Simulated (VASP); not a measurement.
Wanted: the native input for a VASP 6.6.1 run.

```
Task                   : single point
Functional             : PBE
Potentials or basis    : VASP PAW PBE potentials, release 64 (Rh_pv)
Cutoff                 : 520 eV
k mesh                 : 26 × 26 × 26
Occupations            : gaussian, width 0.15 eV
Spin                   : no spin polarisation
Dipole correction      : no
Further INCAR settings : ALGO = Fast; EDIFF = 1e-07; NBANDS = 14
```

The structure of Rh lies in POSCAR:

```
Rh
1.0
    0.0000000000      1.8192171413      1.8670912766
    1.8192171413      0.0000000000      1.8670912766
    1.8192171413      1.8192171413      0.0000000000
Rh
1
Direct
    0.0000000000      0.0000000000      0.0000000000
```

This cell differs from its parent crystal: strain -0.050 along x and y, -0.025 along z.

One way to write it, as run:

INCAR

```
  ALGO = Fast
  EDIFF = 1E-7
  ENCUT = 520
  GGA = PE
  ISIF = 2
  ISMEAR = 0
  LASPH = T
  LCHARG = F
  LREAL = F
  LWAVE = F
  NBANDS = 14
  NELM = 100
  PREC = Accurate
  SIGMA = 0.15
```

KPOINTS

```
k-points
0
Gamma
  26 26 26
```

Potentials or basis: VASP PAW PBE potentials, release 64 (Rh_pv).

Run with:

```console
$ cat potpaw_PBE.64/Rh_pv/POTCAR > POTCAR
$ mpirun -np 1 vasp_std > vasp.out
```

Results of the run:

```json
{
 "Pressure": "46.0 GPa",
 "Band gap on the k mesh": "zero (an odd number of electrons rules out a gap without spin polarisation)"
}
```

Caveat: the cell differs from its parent crystal (strain -0.050 along x and y, -0.025 along z); the stress differs along the axes, from 40 to 49 GPa.

Run time: 7.6 min on 1 thread of Intel Xeon 8259CL, on a shared host, peak memory 0.31 GiB.
